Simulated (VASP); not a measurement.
# TaS2 in VASP: single point with PBE+D3(BJ)

Aim: the single point of TaS2 with PBE+D3(BJ).

Everything below comes from runs of VASP 6.6.1. Logs are shortened: lines on timing, memory, paths and dates and some standing lists are left out, and cuts for length are marked.

## Step 1: The cell of the first run

The cell holds a slab with vacuum, 3 atoms: a = 3.291 Å, b = 3.291 Å, c = 25.920 Å, α = 90.00°, β = 90.00°, γ = 120.00°.

## Step 2: Single point, PBE+D3(BJ)

INCAR

```
ALGO = Normal
DIPOL = 0.5 0.5 0.361
EDIFF = 1E-6
ENCUT = 400
GGA = PE
GGA_COMPAT = F
IDIPOL = 3
ISIF = 2
ISMEAR = 0
IVDW = 12
LASPH = T
LCHARG = F
LDIPOL = T
LREAL = F
LWAVE = F
NBANDS = 18
NELM = 120
NELMDL = -8
PREC = Accurate
SIGMA = 0.04
```

KPOINTS

```
k-points
0
Gamma
  12 12 1
```

POSCAR

```
TaS2
1.0
    3.2912912911      0.0000000000      0.0000000000
   -1.6456456456      2.8503418694      0.0000000000
    0.0000000000      0.0000000000     25.9200000000
S Ta
2 1
Direct
    0.6666666667      0.3333333333      0.2999038160
    0.6666666667      0.3333333333      0.4212069505
    0.3333333333      0.6666666667      0.3606674603
```

Potentials or basis: VASP PAW PBE potentials, release 64 (S, Ta_pv).

On the command line:

```bash
> cat potpaw_PBE.64/S/POTCAR potpaw_PBE.64/Ta_pv/POTCAR > POTCAR
> mpirun -np 1 vasp_std > vasp.out
```

OUTCAR:

```text
EDIFF = 1E-6
   ENCUT = 400
   GGA = PE
   ISIF = 2
   ISMEAR = 0
   IVDW = 12
   LASPH = T
   LREAL = F
   NELM = 120
   NELMDL = -8
   PREC = Accurate
 IVDW          = 12

 ion  position               nearest neighbor table
   1  0.667  0.333  0.300-   3 2.47   3 2.47   3 2.47
   2  0.667  0.333  0.421-   3 2.46   3 2.46   3 2.46
   3  0.333  0.667  0.361-   2 2.46   2 2.46   2 2.46   1 2.47   1 2.47   1 2.47

  LATTYP: Found a hexagonal cell.
 ALAT       =     3.2912912911
 C/A-ratio  =     7.8753284676

  Lattice vectors:

 A1 = (   3.2912912911,   0.0000000000,   0.0000000000)
 A2 = (  -1.6456456456,   2.8503418694,   0.0000000000)
 A3 = (   0.0000000000,   0.0000000000,  25.9200000000)

Analysis of symmetry for initial positions (statically):
=====================================================================
 Subroutine PRICEL returns:
 Original cell was already a primitive cell.

 Routine SETGRP: Setting up the symmetry group for a
 hexagonal supercell.

 Subroutine GETGRP returns: Found  6 space group operations
 (whereof  6 operations were pure point group operations)
 out of a pool of 24 trial point group operations.

The static configuration has the point symmetry C_3v.

Analysis of symmetry for dynamics (positions and initial velocities):
=====================================================================
 Subroutine PRICEL returns:
 Original cell was already a primitive cell.

 Routine SETGRP: Setting up the symmetry group for a
 hexagonal supercell.

 Subroutine GETGRP returns: Found  6 space group operations
 (whereof  6 operations were pure point group operations)
 out of a pool of 24 trial point group operations.

The dynamic configuration has the point symmetry C_3v.

 Subroutine INISYM returns: Found  6 space group operations
 (whereof  6 operations are pure point group operations),
 and found     1 'primitive' translations

----------------------------------------------------------------------------------------

                                     Primitive cell

  volume of cell :     243.1634

  direct lattice vectors                    reciprocal lattice vectors
     3.291291291  0.000000000  0.000000000     0.303832117  0.175417554  0.000000000
    -1.645645646  2.850341869  0.000000000     0.000000000  0.350835109  0.000000000
     0.000000000  0.000000000 25.920000000     0.000000000  0.000000000  0.038580247

  length of vectors
     3.291291291  3.291291291 25.920000000     0.350835109  0.350835109  0.038580247

  position of ions in fractional coordinates (direct lattice)
     0.666666667  0.333333333  0.299903816
     0.666666667  0.333333333  0.421206951
     0.333333333  0.666666667  0.360667460

  ion indices of the primitive-cell ions
   primitive index   ion index
                 1           1
                 2           2
                 3           3

----------------------------------------------------------------------------------------

 KPOINTS: k-points

Automatic generation of k-mesh.
 Grid dimensions read from file:
 generate k-points for:   12   12    1

 Generating k-lattice:

  Cartesian coordinates                     Fractional coordinates (reciprocal lattice)
     0.025319343  0.014618130  0.000000000     0.083333333 -0.000000000  0.000000000
     0.000000000  0.029236259  0.000000000     0.000000000  0.083333333  0.000000000
     0.000000000  0.000000000  0.038580247     0.000000000  0.000000000  1.000000000

  Length of vectors
     0.029236259  0.029236259  0.038580247

  Shift w.r.t. Gamma in fractional coordinates (k-lattice)
     0.000000000  0.000000000  0.000000000

 Subroutine IBZKPT returns following result:
 ===========================================

 Found     19 irreducible k-points:

 Following reciprocal coordinates:
            Coordinates               Weight
  0.000000  0.000000  0.000000      1.000000
  0.083333  0.000000  0.000000      6.000000
  0.166667 -0.000000  0.000000      6.000000
  0.250000 -0.000000  0.000000      6.000000
  0.333333 -0.000000  0.000000      6.000000
  0.416667 -0.000000  0.000000      6.000000
[... 11 lines left out ...]
  0.333333  0.250000  0.000000     12.000000
  0.333333  0.333333  0.000000      2.000000
   k-points           NKPTS =     19   k-points in BZ     NKDIM =     19   number of bands    NBANDS=     18
   number of dos      NEDOS =    301   number of ions     NIONS =      3
   total plane-waves  NPLWV = 103680
   dimension x,y,z NGX =    24 NGY =   24 NGZ =  180
   dimension x,y,z NGXF=    48 NGYF=   48 NGZF=  360
   ions per type =               2   1
   NGX,Y,Z   is equivalent  to a cutoff of  12.12, 12.12, 11.54 a.u.
   NGXF,Y,Z  is equivalent  to a cutoff of  24.25, 24.25, 23.09 a.u.
 SYSTEM =  unknown system
   PREC   = accura    normal or accurate (medium, high low for compatibility)
   ISTART =      0    job   : 0-new  1-cont  2-samecut
   ICHARG =      2    charge: 1-file 2-atom 10-const
   ISPIN  =      1    spin polarized calculation?
   LNONCOLLINEAR =      F non collinear calculations
   LSORBIT =      F    spin-orbit coupling
   LASPH  =      T    aspherical Exc in radial PAW
   ENCUT  =  400.0 eV  29.40 Ry    5.42 a.u.   5.37  5.37 42.27*2*pi/ulx,y,z
   NELM   =    120;   NELMIN=  2; NELMDL= -8     # of ELM steps
   EDIFF  = 0.1E-05   stopping-criterion for ELM
   LREAL  =      F    real-space projection
[... 7 lines left out ...]
   TEBEG  =    0.0;   TEEND  =   0.0 temperature during run
   PSTRESS=    0.0 pullay stress
   NELECT =      23.0000    total number of electrons
   NUPDOWN=      -1.0000    fix difference up-down
   EMIN   =  10.00;   EMAX   =-10.00  energy-range for DOS
   EFERMI =   0.00;   METHOD = LEGACY
   ISMEAR =     0;   SIGMA  =   0.04  broadening in eV -4-tet -1-fermi 0-gaus
   EFERMI_NEDOS =   21; number of points for ismear=-14 and -15
   IALGO  =     38    algorithm
   IMIX   =      4    mixing-type and parameters
     AMIX     =   0.40;   BMIX     =  1.00
     AMIX_MAG =   1.60;   BMIX_MAG =  1.00
  volume/ion in A,a.u.               =      81.05       546.98
  Fermi-wavevector in a.u.,A,eV,Ry     =   0.745907  1.409560  7.569972  0.556377
  Thomas-Fermi vector in A             =   1.841604
   LORBIT       =      0    0 simple, 1 ext, 2 COOP (PROOUT), +10 PAW based schemes
   GGA     = PE    functional components
   LHFCALC =     F    Hartree Fock is set to
   AEXX    =    0.0000 exact exchange contribution
   IVDW    =    12    specifies the selected vdW correction
   LEPSILON=     F    determine dielectric tensor
   LRPA    =     F    only Hartree local field effects (RPA)
 non-spin polarized calculation
 Gauss-broadening in eV      SIGMA  =   0.04
  energy-cutoff  :      400.00
  volume of cell :      243.16
 maximum number of plane-waves:      4501
 NGX is ok and might be reduce to    24
   NGX = 11   NGY = 11   NGZ = 85

 number of electron      22.9999994 magnetization

 dipolmoment           0.000000      0.000000     -0.000702 electrons x Angstroem

 Free energy of the ion-electron system (eV)
  ---------------------------------------------------
  ext. energy  EPLUGINS =         0.00000000
  ---------------------------------------------------
  free energy    TOTEN  =       -23.19520026 eV

  energy without entropy =      -23.19397968  energy(sigma->0) =      -23.19458997

 E-fermi :  -3.3727     XC(G=0):  -2.8811

 val. band max:       -3.3753772721   @ k =   0.2500  -0.0000   0.0000
 cond. band min:      -3.2974519528   @ k =   0.3333   0.1667   0.0000
 fundamental gap:      0.0779253193
 Fermi energy:        -3.3726964248

 k-point     1 :       0.0000    0.0000    0.0000
  band No.  band energies     occupation
      1     -37.8276      2.00000
      2     -37.6931      2.00000
      3     -37.6931      2.00000
      4     -17.4641      2.00000
      5     -15.8994      2.00000
      6      -9.0462      2.00000
[... 10 lines left out ...]
     17       1.4651      0.00000
     18       2.2172      0.00000

 k-point     2 :       0.0833    0.0000    0.0000
  band No.  band energies     occupation
      1     -37.8232      2.00000
      2     -37.7165      2.00000
      3     -37.6984      2.00000
      4     -17.3613      2.00000
      5     -15.8676      2.00000
      6      -8.9209      2.00000
[... 10 lines left out ...]
     17       1.8924      0.00000
     18       2.3495      0.00000

 k-point     3 :       0.1667   -0.0000    0.0000
  band No.  band energies     occupation
      1     -37.8111      2.00000
      2     -37.7798      2.00000
      3     -37.7130      2.00000
      4     -17.0706      2.00000
      5     -15.7776      2.00000
      6      -8.5806      2.00000
[... 10 lines left out ...]
     17       2.5587      0.00000
     18       2.7262      0.00000

 k-point     4 :       0.2500   -0.0000    0.0000
  band No.  band energies     occupation
      1     -37.8651      2.00000
      2     -37.7947      2.00000
      3     -37.7327      2.00000
      4     -16.6444      2.00000
      5     -15.6466      2.00000
      6      -8.2208      2.00000
[... 270 lines left out ...]
      4     -15.6536      2.00000
      5     -15.3287      2.00000
      6      -8.4242      2.00000
[... 10 lines left out ...]
     17       3.8340      0.00000
     18       4.7852      0.00000

 k-point    18 :       0.3333    0.2500    0.0000
  band No.  band energies     occupation
      1     -37.9735      2.00000
      2     -37.8701      2.00000
      3     -37.7555      2.00000
      4     -15.4459      2.00000
      5     -15.2577      2.00000
      6      -8.3847      2.00000
[... 10 lines left out ...]
     17       3.4096      0.00000
     18       4.6344      0.00000

 k-point    19 :       0.3333    0.3333    0.0000
  band No.  band energies     occupation
      1     -37.9481      2.00000
      2     -37.9097      2.00000
      3     -37.7533      2.00000
      4     -15.3706      2.00000
      5     -15.2276      2.00000
      6      -8.3946      2.00000
[... 10 lines left out ...]
     17       3.7192      0.00000
     18       4.0133      0.00000

------------------------ aborting loop because EDIFF is reached ----------------------------------------

 vacuum level on the upper side and lower side of the slab       (xc-potential included)        -0.013         0.000

 Edisp (eV)   -0.87621

 E8    (eV) :    -0.3996

  FORCE on cell =-STRESS in cart. coord.  units (eV):
  Direction    XX          YY          ZZ          XY          YZ          ZX
  --------------------------------------------------------------------------------------
  -------------------------------------------------------------------------------------
  Total       0.60442     0.60442     0.10635    -0.00000     0.00000    -0.00000
  in kB       3.98246     3.98246     0.70075    -0.00000     0.00000    -0.00000
  external pressure =        2.89 kB  Pullay stress =        0.00 kB

 VOLUME and BASIS-vectors are now :
 -----------------------------------------------------------------------------
  energy-cutoff  :      400.00
  volume of cell :      243.16
      direct lattice vectors                 reciprocal lattice vectors
     3.291291291  0.000000000  0.000000000     0.303832117  0.175417554  0.000000000
    -1.645645646  2.850341869  0.000000000     0.000000000  0.350835109  0.000000000
     0.000000000  0.000000000 25.920000000     0.000000000  0.000000000  0.038580247

 POSITION                                       TOTAL-FORCE (eV/Angst)
 -----------------------------------------------------------------------------------
      1.64565      0.95011      7.77351        -0.000000     -0.000000     -0.007230
      1.64565      0.95011     10.91768         0.000000      0.000000      0.077512
     -0.00000      1.90023      9.34850        -0.000000      0.000000     -0.070282
 -----------------------------------------------------------------------------------
    total drift:                               -0.000000     -0.000000     -0.000183

  FREE ENERGIE OF THE ION-ELECTRON SYSTEM (eV)
  ---------------------------------------------------
  free  energy   TOTEN  =       -24.0714069345 eV

  energy  without entropy=      -24.0701863546  energy(sigma->0) =      -24.07079664

 vacuum level on the upper side and lower side of the slab         2.500         2.513
```

Wall time 42 s (1 thread of Intel Xeon 6975P-C (Granite Rapids), shared host); peak memory 0.33 GiB.

What came out:

* Free energy: -24.0714 eV
* Largest force: 0.078 eV/Å
* Band gap on the k mesh: zero (an odd number of electrons rules out a gap without spin polarisation)
* Dispersion energy per atom: -0.292 eV

Forces on the atoms (eV/Å):
```
S    0.000  0.000 -0.007
S    0.000  0.000  0.078
Ta   0.000  0.000 -0.070
```

Caveat: spin-orbit coupling is left out, which moves the levels of the heavy elements.
